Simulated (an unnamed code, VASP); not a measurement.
Al2O3: VASP beside the unnamed code

The input INCAR:

```
  ALGO = Normal
  EDIFF = 1E-6
  ENCUT = 600
  GGA = PE
  GGA_COMPAT = F
  ISIF = 2
  ISMEAR = 0
  LASPH = T
  LCHARG = F
  LREAL = F
  LWAVE = F
  NBANDS = 20
  NELM = 120
  PREC = Accurate
  SIGMA = 0.05
```

KPOINTS

```
k-points
0
Gamma
  9 9 9
```

POSCAR

```
Al2O3
1.0
    1.4897625081      0.8601147851      5.7295591699
   -1.4897625081      0.8601147851      5.7295591699
    0.0000000000     -1.7202295701      5.7295591699
Al O
2 3
Direct
    0.8070294660      0.8070294660      0.8070294660
    0.3067749884      0.3067749884      0.3067749884
    0.9718328400      0.9718328400      0.9718328400
    0.4178835505      0.4178835505      0.4178835505
    0.1934781351      0.1934781351      0.1934781351
```

Input for the unnamed code:

```yaml
crystal:
  lattice:
    - [1.4897625081, 0.8601147851, 5.7295591699]
    - [-1.4897625081, 0.8601147851, 5.7295591699]
    - [0.0, -1.7202295701, 5.7295591699]
  atoms:
    - { symbol: Al, position: [0.807029466, 0.807029466, 0.807029466] }
    - { symbol: Al, position: [0.3067749884, 0.3067749884, 0.3067749884] }
    - { symbol: O, position: [0.97183284, 0.97183284, 0.97183284] }
    - { symbol: O, position: [0.4178835505, 0.4178835505, 0.4178835505] }
    - { symbol: O, position: [0.1934781351, 0.1934781351, 0.1934781351] }
basis:
  ecutwfc: 520.0
kpoints:
  mp_grid: { grid: [9, 9, 9] }
hamiltonian:
  xc: pbe
  pseudopotentials: { kind: paw, paw: { folder: soft_1 } }
scf:
  occupations: { method: gaussian, width: 0.05 }
output:
  forces: true
  stress: true
  eigenvalues: true
```

Alike in both runs: task single point; functional PBE; k mesh 9 × 9 × 9; occupations gaussian, width 0.05 eV; no spin polarisation.

|  | VASP | unnamed code |
| --- | --- | --- |
| version | VASP 6.6.1 | unnamed code |
| potentials or method | VASP PAW PBE potentials, release 64 (Al, O), cutoff 600 eV | scalar-relativistic, plane waves, PAW |
| valence electrons in the cell | 24 | 24 |

|  | VASP | unnamed code | unnamed code less VASP |
| --- | --- | --- | --- |
| gap on the k mesh at the Fermi level (eV) | 4.49 | 4.50 | +0.002 |
| least direct gap on the mesh (eV) | 4.49 | 4.50 | +0.002 |
| pressure (GPa) | 12.8 | 13.0 | +0.24 |
| traceless stress, the component that is largest in VASP (GPa) | -1.73 | -1.67 | +0.065 |
| rms of the force components (eV/Å) | 0.045 | 0.046 | +0.0003 |

Atom by atom the forces differ by 0.001 eV/Å (rms over components).

Time and hardware:

- unnamed code: 9.5 s of wall time on 1 thread of an Intel Xeon Platinum 8259CL (Skylake/Cascade Lake), started by `dft run input.yaml --threads 1 --pin off --max-ram 2048MiB --backend cpu --events-out ev --progress --plain --runs-dir out`.

Each run was timed once on a shared host, so it is rough. A time includes anything else that the run computed. The unnamed code was a development build.
